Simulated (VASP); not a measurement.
Mn3PdN:

```
Mn Pd N
1.0
     3.97900    0.00000    0.00000
     0.00000    3.97900    0.00000
     0.00000    0.00000    3.97900
Mn Pd N
3 1 1
Direct
  0.00000 0.50000 0.50000
  0.50000 0.00000 0.50000
  0.50000 0.50000 0.00000
  0.00000 0.00000 0.00000
  0.50000 0.50000 0.50000
```

Base run:

* Program: VASP 6.6.1
* Functional: LDA
* Potentials or basis: VASP PAW LDA potentials, release 64 (Mn_pv, Pd, N)
* Cutoff: 600 eV
* k mesh: 5 × 5 × 5
* Occupations: fermi-dirac, width 0.15 eV
* Spin: collinear spin, ferromagnetic start
* Starting moments: [5.2, 5.2, 5.2, 0.0, 0.0] μB
* Hubbard terms: Mn d U = 1.0 eV

Its results: pressure -13.4 GPa; net moment 10.44 μB per cell; site moments Mn +3.32; Pd +0.28; N -0.09 μB.

Problem. The run is repeated on the same cell with these changes: hubbard terms from Mn d U = 1.0 eV to Mn d U = 3.0 eV. What comes out?

Solution. Pressure -2.6 GPa; net moment 11.67 μB per cell; site moments Mn +3.77; Pd +0.19; N -0.11 μB.

Caveats: the run started ferromagnetic, and an antiferromagnetic order may lie lower in energy; the cell stands under tension (at least some runs).

Of two timed runs behind this (LDA+U single point; inputs of 5 atoms), the shorter took 45 s of wall time and the longer 48 s, on one MPI rank of Intel Xeon 8481C. Launch command: `mpirun -np 1 vasp_std > vasp.out`. The hosts were shared, so the times are rough.
